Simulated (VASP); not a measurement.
Here is a VASP 6.6.1 calculation.

File INCAR:

```
ALGO     = Normal         # electronic algorithm
EDIFF    = 1E-6           # SCF threshold, eV
ENCUT    = 500            # plane-wave cutoff, eV
GGA      = RE             # functional
GGA_COMPAT= F            
ISIF     = 2              # what is computed and relaxed
ISMEAR   = 1              # smearing method
IVDW     = 12             # dispersion correction
LASPH    = T              # aspherical terms in the spheres
LCHARG   = F              # write CHGCAR
LREAL    = F              # projectors in reciprocal space
LWAVE    = F              # write WAVECAR
NBANDS   = 21             # bands
NELM     = 120            # most SCF steps
PREC     = Accurate       # precision mode
SIGMA    = 0.05           # smearing width, eV
```

File KPOINTS:

```
k-points
0
Gamma
  6 6 4
```

The input POSCAR:

```
TiH
1.0
    2.9603292954      0.0000000000      0.0000000000
   -1.4801646477      2.5637203734      0.0000000000
    0.0000000000      0.0000000000      4.9743634952
Ti H
2 2
Direct
    0.3333333333      0.6666666667      0.0042749920
    0.6666666667      0.3333333333      0.5042749920
    0.3333333333      0.6666666667      0.3707250080
    0.6666666667      0.3333333333      0.8707250080
```

Potentials or basis: VASP PAW PBE potentials, release 64 (Ti_sv, H).

The run is started by

```bash
$ cat potpaw_PBE.64/Ti_sv/POTCAR potpaw_PBE.64/H/POTCAR > POTCAR
$ mpirun -np 1 vasp_std > vasp.out
```

**Question.** What does it give for the dispersion energy per atom?

**Answer.** -0.703 eV.

**Question.** Estimate the pressure.

**Answer.** -0.1 GPa.

**Question.** Predict the band gap on the k mesh.

**Answer.** Zero (band 13 reaches 8.71 eV, above the bottom of band 14 at 7.27 eV).

Stress tensor (GPa, compression positive):
```
-0.09  0.00  0.00
 0.00 -0.09  0.00
 0.00  0.00 -0.17
```

Caveat: the k points lie up to 0.41 Å⁻¹ apart; the PAW data sets were made with another functional, which shifts forces and pressure a little; pairwise dispersion overbinds metals, which lowers pressure and volume.

Time and hardware: the revPBE+D3(BJ) single point behind this (4 atoms in its input) took 9.4 s (wall time) on one MPI rank of AMD EPYC 9R45 (Zen 5). The host was shared, so the time is rough.
